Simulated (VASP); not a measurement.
# ZrH5 (P-62m) in VASP: relaxation of cell and atoms with PBE

Aim: the relaxation of cell and atoms of ZrH5 with PBE.

All numbers are computed with VASP 6.6.1; they aren't measurements. Logs are shortened: lines on timing, memory, paths and dates and some standing lists are left out, and cuts for length are marked.

## (1) The cell of the first run

Symmetry: P-62m, No. 189, hexagonal system. The conventional cell has a = 4.269 Å, b = 4.269 Å, c = 4.017 Å, α = 90.00°, β = 90.00°, γ = 120.00°. Zr (site symmetry -62m) has 12 H at 2.44 to 2.46 Å within 3.2 Å. H (site symmetry m2m) has 10 H at 2.41 to 2.49 Å and 2 Zr at 2.44 Å within 3.2 Å. H (site symmetry -6) has 3 Zr at 2.46 Å and 9 H at 2.46 to 2.47 Å within 3.3 Å.

The cell was generated, and may not be a known phase.

## (2) Relaxation of cell and atoms, PBE

Input file INCAR:

```
SYSTEM = ZrH5
ALGO = Normal ; EDIFF = 1E-7
EDIFFG = -0.08 ; ENCUT = 500
GGA = PE ; GGA_COMPAT = .False.
IBRION = 2 ; ISIF = 3
ISMEAR = 0 ; LASPH = .True.
LCHARG = .False. ; LREAL = .False.
LWAVE = .False. ; NELM = 120
NELMIN = 4 ; NSW = 36
PREC = Accurate ; SIGMA = 0.2
```

Input file KPOINTS:

```
k-points
0
Gamma
  4 4 4
  0 0 0
```

Input file POSCAR:

```
ZrH5
1.0
    4.2685116400      0.0000000000      0.0000000000
   -2.1342558200      3.6966395200      0.0000000000
    0.0000000000      0.0000000000      4.0169497900
Zr H
1 5
Direct
    0.0000000000      0.0000000000      0.0000000000
    0.3265569800      0.0000000000      0.5000000000
    0.6734430200      0.6734430200      0.5000000000
    0.0000000000      0.3265569800      0.5000000000
    0.3333333300      0.6666666700      0.0000000000
    0.6666666700      0.3333333300      0.0000000000
```

Potentials or basis: VASP PAW PBE potentials, release 64 (Zr_sv, H).

The run is started by

```console
cat potpaw_PBE.64/Zr_sv/POTCAR potpaw_PBE.64/H/POTCAR > POTCAR
mpirun -np 1 vasp_std > vasp.out
```

OUTCAR:

```text
SYSTEM = ZrH5
   EDIFF = 1E-7
   EDIFFG = -0.08
   ENCUT = 500
   GGA = PE
   IBRION = 2
   ISIF = 3
   ISMEAR = 0
   LASPH = .True.
   LREAL = .False.
   NELM = 120
   NELMIN = 4
   NSW = 36
   PREC = Accurate

 ion  position               nearest neighbor table
   1  0.000  0.000  0.000-
   2  0.327  0.000  0.500-
   3  0.673  0.673  0.500-
   4  0.000  0.327  0.500-
   5  0.333  0.667  0.000-
   6  0.667  0.333  0.000-

  LATTYP: Found a hexagonal cell.
 ALAT       =     4.2685116400
 C/A-ratio  =     0.9410656755

  Lattice vectors:

 A1 = (   4.2685116400,   0.0000000000,   0.0000000000)
 A2 = (  -2.1342558200,   3.6966395200,   0.0000000000)
 A3 = (   0.0000000000,   0.0000000000,   4.0169497900)

Analysis of symmetry for initial positions (statically):
=====================================================================
 Subroutine PRICEL returns:
 Original cell was already a primitive cell.

 Routine SETGRP: Setting up the symmetry group for a
 hexagonal supercell.

 Subroutine GETGRP returns: Found 12 space group operations
 (whereof 12 operations were pure point group operations)
 out of a pool of 24 trial point group operations.

The static configuration has the point symmetry D_3h.

Analysis of symmetry for dynamics (positions and initial velocities):
=====================================================================
 Subroutine PRICEL returns:
 Original cell was already a primitive cell.

 Routine SETGRP: Setting up the symmetry group for a
 hexagonal supercell.

 Subroutine GETGRP returns: Found 12 space group operations
 (whereof 12 operations were pure point group operations)
 out of a pool of 24 trial point group operations.

The dynamic configuration has the point symmetry D_3h.

 Subroutine INISYM returns: Found 12 space group operations
 (whereof 12 operations are pure point group operations),
 and found     1 'primitive' translations

----------------------------------------------------------------------------------------

                                     Primitive cell

  volume of cell :      63.3840

  direct lattice vectors                    reciprocal lattice vectors
     4.268511640  0.000000000  0.000000000     0.234273696  0.135257982  0.000000000
    -2.134255820  3.696639520  0.000000000     0.000000000  0.270515963  0.000000000
     0.000000000  0.000000000  4.016949790     0.000000000  0.000000000  0.248945108

  length of vectors
     4.268511640  4.268511643  4.016949790     0.270515963  0.270515963  0.248945108

  position of ions in fractional coordinates (direct lattice)
     0.000000000  0.000000000  0.000000000
     0.326556980  0.000000000  0.500000000
     0.673443020  0.673443020  0.500000000
     0.000000000  0.326556980  0.500000000
     0.333333330  0.666666670  0.000000000
     0.666666670  0.333333330  0.000000000

  ion indices of the primitive-cell ions
   primitive index   ion index
                 1           1
                 2           2
                 3           3
                 4           4
                 5           5
                 6           6

----------------------------------------------------------------------------------------

 KPOINTS: k-points

Automatic generation of k-mesh.
 Grid dimensions read from file:
 generate k-points for:    4    4    4

 Generating k-lattice:

  Cartesian coordinates                     Fractional coordinates (reciprocal lattice)
     0.058568424  0.033814495  0.000000000     0.250000000  0.000000000  0.000000000
     0.000000000  0.067628991  0.000000000     0.000000000  0.250000000  0.000000000
     0.000000000  0.000000000  0.062236277     0.000000000  0.000000000  0.250000000

  Length of vectors
     0.067628991  0.067628991  0.062236277

  Shift w.r.t. Gamma in fractional coordinates (k-lattice)
     0.000000000  0.000000000  0.000000000

 Subroutine IBZKPT returns following result:
 ===========================================

 Found     12 irreducible k-points:

 Following reciprocal coordinates:
            Coordinates               Weight
  0.000000  0.000000  0.000000      1.000000
  0.250000  0.000000  0.000000      6.000000
  0.500000  0.000000  0.000000      3.000000
  0.250000  0.250000  0.000000      6.000000
  0.000000  0.000000  0.250000      2.000000
  0.250000  0.000000  0.250000     12.000000
  0.500000  0.000000  0.250000      6.000000
  0.250000  0.250000  0.250000     12.000000
  0.000000  0.000000  0.500000      1.000000
  0.250000  0.000000  0.500000      6.000000
  0.500000  0.000000  0.500000      3.000000
  0.250000  0.250000  0.500000      6.000000
   k-points           NKPTS =     12   k-points in BZ     NKDIM =     12   number of bands    NBANDS=     12
   number of dos      NEDOS =    301   number of ions     NIONS =      6
   total plane-waves  NPLWV =  30720
   dimension x,y,z NGX =    32 NGY =   32 NGZ =   30
   dimension x,y,z NGXF=    64 NGYF=   64 NGZF=   60
   ions per type =               1   5
   NGX,Y,Z   is equivalent  to a cutoff of  12.46, 12.46, 12.42 a.u.
   NGXF,Y,Z  is equivalent  to a cutoff of  24.93, 24.93, 24.83 a.u.
 SYSTEM =  ZrH5
   PREC   = accura    normal or accurate (medium, high low for compatibility)
   ISTART =      0    job   : 0-new  1-cont  2-samecut
   ICHARG =      2    charge: 1-file 2-atom 10-const
   ISPIN  =      1    spin polarized calculation?
   LNONCOLLINEAR =      F non collinear calculations
   LSORBIT =      F    spin-orbit coupling
   LASPH  =      T    aspherical Exc in radial PAW
   ENCUT  =  500.0 eV  36.75 Ry    6.06 a.u.   7.78  7.78  7.32*2*pi/ulx,y,z
   NELM   =    120;   NELMIN=  4; NELMDL= -5     # of ELM steps
   EDIFF  = 0.1E-06   stopping-criterion for ELM
   LREAL  =      F    real-space projection
   EDIFFG = -.8E-01   stopping-criterion for IOM
   NSW    =     36    number of steps for IOM
   IBRION =      2    ionic relax: 0-MD 1-quasi-New 2-CG
   NFREE  =      1    steps in history (QN), initial steepest desc. (CG)
   ISIF   =      3    stress and relaxation
   ISYM   =      2    0-nonsym 1-usesym 2-fastsym
   POTIM  = 0.5000    time-step for ionic-motion
   TEBEG  =    0.0;   TEEND  =   0.0 temperature during run
   PSTRESS=    0.0 pullay stress
   NELECT =      17.0000    total number of electrons
   NUPDOWN=      -1.0000    fix difference up-down
   EMIN   =  10.00;   EMAX   =-10.00  energy-range for DOS
   EFERMI =   0.00;   METHOD = LEGACY
   ISMEAR =     0;   SIGMA  =   0.20  broadening in eV -4-tet -1-fermi 0-gaus
   EFERMI_NEDOS =   21; number of points for ismear=-14 and -15
   IALGO  =     38    algorithm
   IMIX   =      4    mixing-type and parameters
     AMIX     =   0.40;   BMIX     =  1.00
     AMIX_MAG =   1.60;   BMIX_MAG =  1.00
  volume/ion in A,a.u.               =      10.56        71.29
  Fermi-wavevector in a.u.,A,eV,Ry     =   1.055758  1.995094 15.165400  1.114625
  Thomas-Fermi vector in A             =   2.190969
   LORBIT       =      0    0 simple, 1 ext, 2 COOP (PROOUT), +10 PAW based schemes
   GGA     = PE    functional components
   LHFCALC =     F    Hartree Fock is set to
   AEXX    =    0.0000 exact exchange contribution
   IVDW    =     0    specifies the selected vdW correction
   LEPSILON=     F    determine dielectric tensor
   LRPA    =     F    only Hartree local field effects (RPA)
 conjugate gradient relaxation of ions
 non-spin polarized calculation
 Gauss-broadening in eV      SIGMA  =   0.20
  energy-cutoff  :      500.00
  volume of cell :       63.38
 maximum number of plane-waves:      1634
 NGX is ok and might be reduce to    32
   NGX = 15   NGY = 15   NGZ = 15

--------------------------------------- Ionic step        1  -------------------------------------------

 number of electron      16.9999998 magnetization

 Free energy of the ion-electron system (eV)
  ---------------------------------------------------
  ext. energy  EPLUGINS =         0.00000000
  ---------------------------------------------------
  free energy    TOTEN  =       -22.35098030 eV

  energy without entropy =      -22.31663155  energy(sigma->0) =      -22.33380592

 E-fermi :   1.3902     XC(G=0):  -8.9104

 val. band max:        1.3253702931   @ k =   0.2500   0.0000   0.0000
 cond. band min:       1.5379120313   @ k =   0.2500   0.2500   0.0000
 fundamental gap:      0.2125417382
 Fermi energy:         1.3901981513

 k-point     1 :       0.0000    0.0000    0.0000
  band No.  band energies     occupation
      1     -48.3954      2.00000
      2     -26.3051      2.00000
      3     -26.3051      2.00000
      4     -26.1298      2.00000
      5      -5.3570      2.00000
      6      -1.2671      2.00000
      7       1.1918      1.83935
      8       1.1918      1.83935
      9       1.7081      0.02459
     10       3.5114      0.00000
     11       3.5114      0.00000
     12       3.7930      0.00000
[... 200 lines left out ...]
  energy  without entropy=      -22.3166315454  energy(sigma->0) =      -22.33380592

--------------------------------------- Ionic step        2  -------------------------------------------

 number of electron      16.9999998 magnetization

 E-fermi :   2.8516     XC(G=0):  -9.7941

 val. band max:        2.8279802998   @ k =   0.2500   0.0000   0.0000
 cond. band min:       3.2879969130   @ k =   0.0000   0.0000   0.0000
 fundamental gap:      0.4600166132
 Fermi energy:         2.8515663017

 k-point     1 :       0.0000    0.0000    0.0000
  band No.  band energies     occupation
      1     -45.9569      2.00000
      2     -23.9385      2.00000
      3     -23.9385      2.00000
      4     -23.6806      2.00000
      5      -5.0364      2.00000
      6      -0.2478      2.00000
      7       2.5469      1.96878
      8       2.5469      1.96878
      9       3.2880      0.00203
     10       5.9425      0.00000
     11       5.9425      0.00000
     12       6.0168      0.00000
[... 400 lines left out ...]
  energy  without entropy=      -25.3364974357  energy(sigma->0) =      -25.34280316

--------------------------------------- Ionic step        8  -------------------------------------------

 number of electron      17.0000001 magnetization

 Free energy of the ion-electron system (eV)
  ---------------------------------------------------
  ext. energy  EPLUGINS =         0.00000000
  ---------------------------------------------------
  free energy    TOTEN  =       -25.35064854 eV

  energy without entropy =      -25.33867201  energy(sigma->0) =      -25.34466028

 E-fermi :   4.5710     XC(G=0): -10.6803

 val. band max:        4.2622804034   @ k =   0.2500   0.0000   0.2500
 cond. band min:       4.6205599785   @ k =   0.2500   0.0000   0.0000
 fundamental gap:      0.3582795751
 Fermi energy:         4.5710483898

 k-point     1 :       0.0000    0.0000    0.0000
  band No.  band energies     occupation
      1     -43.3450      2.00000
      2     -21.3975      2.00000
      3     -21.3975      2.00000
      4     -21.0749      2.00000
      5      -4.5369      2.00000
      6       0.5945      2.00000
      7       4.1744      1.99497
      8       4.1744      1.99497
      9       5.0551      0.00062
     10       8.4312      0.00000
     11       8.4312      0.00000
     12       8.5961      0.00000
[... 196 lines left out ...]
  FREE ENERGIE OF THE ION-ELECTRON SYSTEM (eV)
  ---------------------------------------------------
  free  energy   TOTEN  =       -25.3506485435 eV

  energy  without entropy=      -25.3386720141  energy(sigma->0) =      -25.34466028

 reached required accuracy - stopping structural energy minimisation
```

It took 93 s on 1 thread of Intel Xeon (Emerald Rapids), shared host; peak memory 0.19 GiB.

Results:

```
Free energy                           : -25.3506 eV
Relaxed volume                        : 6.60 Å³/atom
Relaxed cell                          : a = 3.718 Å, b = 3.718 Å, c = 3.309 Å, α = 90.00°, β = 90.00°, γ = 120.00°
Space group after relaxing (to 0.1 Å) : P-62m (No. 189)
Energy gained by relaxing             : 499.9 meV/atom
Ionic steps                           : 8
Pressure after relaxing               : 0.3 GPa
Largest force after relaxing          : 0.059 eV/Å
Band gap on the k mesh                : zero (an odd number of electrons rules out a gap without spin polarisation)
```

Forces on the atoms (eV/Å):
```
Zr   0.000  0.000  0.000
H   -0.059  0.000  0.000
H    0.030  0.051  0.000
H    0.030 -0.051  0.000
H    0.000  0.000  0.000
H    0.000  0.000  0.000
```

The path:
```tsv
step	energy change (eV)	largest force (eV/Å)	pressure (GPa)	volume (Å³)
1	0.0000	1.0514	-24.45	63.38
2	-2.2039	0.7505	-18.91	49.68
3	-2.9416	0.2644	-6.04	41.95
4	-2.9748	0.0125	1.41	39.49
5	-2.9798	0.0822	-0.69	40.11
6	-2.9944	0.0899	-0.43	39.88
7	-2.9981	0.0953	-0.13	39.68
8	-2.9997	0.0593	0.31	39.60
```

Final structure:
```
Zr H
1.0
     3.71763    0.00000    0.00000
    -1.85882    3.21956    0.00000
     0.00000    0.00000    3.30891
Zr H
1 5
Direct
  0.00000 0.00000 0.00000
  0.30012 0.00000 0.50000
  0.69988 0.69988 0.50000
  0.00000 0.30012 0.50000
  0.33333 0.66667 0.00000
  0.66667 0.33333 0.00000
```

Levels at points of the mesh, in eV from the Fermi level:
| k point | band 5 | band 6 | band 7 | band 8 | band 9 | band 10 | band 11 | band 12 |
| --- | --- | --- | --- | --- | --- | --- | --- | --- |
| (0.00, 0.00, 0.00) | -9.11 | -3.98 | -0.40 | -0.40 | 0.48 | 3.86 | 3.86 | 4.03 |
| (0.50, 0.00, 0.00) | -6.26 | -5.30 | -3.79 | 1.08 | 1.70 | 2.44 | 3.71 | 4.05 |
| (0.00, 0.00, 0.50) | -6.33 | -5.27 | -1.20 | -1.20 | 1.04 | 1.50 | 1.50 | 6.18 |
| (0.50, 0.00, 0.50) | -4.76 | -3.94 | -2.94 | -2.67 | -1.93 | 4.03 | 4.85 | 5.97 |

Caveat: the k points lie up to 0.49 Å⁻¹ apart in the final cell, too coarse for converged energies and pressures of a metal; the volume moved by over 15 % at a fixed basis, so the end points are rough; an odd number of electrons without spin polarisation forces a metal; a magnetic or distorted state may lie lower; the relaxation stopped at a loose force limit of 0.08 eV/Å, so its end isn't a converged minimum.

The gap in the log of VASP goes by the Fermi energy; the results here count the filled bands.